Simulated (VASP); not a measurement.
Write the native input for VASP 6.6.1 that does the following.

```
Task                   : single point
Functional             : PBEsol
Potentials or basis    : VASP PAW PBE potentials, release 64 (C)
Cutoff                 : 520 eV
k mesh                 : 14 × 14 × 8
Occupations            : gaussian, width 0.01 eV
Spin                   : no spin polarisation
Dipole correction      : no
Further INCAR settings : ALGO = Normal; EDIFF = 1e-07; NBANDS = 11
```

The structure of C lies in POSCAR:

```
C
1.0
    2.1296434453     -1.2295646074     -0.0104445978
    2.1296434453      1.2295646074     -0.0104445978
   -1.3974533348      0.0000000000      3.7213794818
C
2
Direct
    0.8333428664      0.8333428664      0.0000280924
    0.1666571336      0.1666571336      0.9999719076
```

The input as run:

INCAR

```
ALGO     = Normal         # electronic algorithm
EDIFF    = 1E-7           # SCF threshold, eV
ENCUT    = 520            # plane-wave cutoff, eV
GGA      = PS             # functional
ISIF     = 2              # what is computed and relaxed
ISMEAR   = 0              # smearing method
LASPH    = T              # aspherical terms in the spheres
LCHARG   = F              # write CHGCAR
LREAL    = F              # projectors in reciprocal space
LWAVE    = F              # write WAVECAR
NBANDS   = 11             # bands
NELM     = 100            # most SCF steps
PREC     = Accurate       # precision mode
SIGMA    = 0.01           # smearing width, eV
```

KPOINTS

```
k-points
0
Gamma
  14 14 8
```

Potentials or basis: VASP PAW PBE potentials, release 64 (C).

Command:

```sh
$ cat potpaw_PBE.64/C/POTCAR > POTCAR
$ mpirun -np 1 vasp_std > vasp.out
```

It gave:

* Pressure: 0.5 GPa

Caveat: this functional lacks dispersion, which binds layers or chains, so the pressure and a relaxed spacing across them are unreliable; the PAW data sets were made with another functional, which shifts forces and pressure a little.

It took 76 s on 1 thread of Intel(R) Xeon(R) Platinum 8259CL CPU @ 2.50GHz (Skylake/Cascade Lake), with other jobs on the host, peak memory 0.18 GiB.
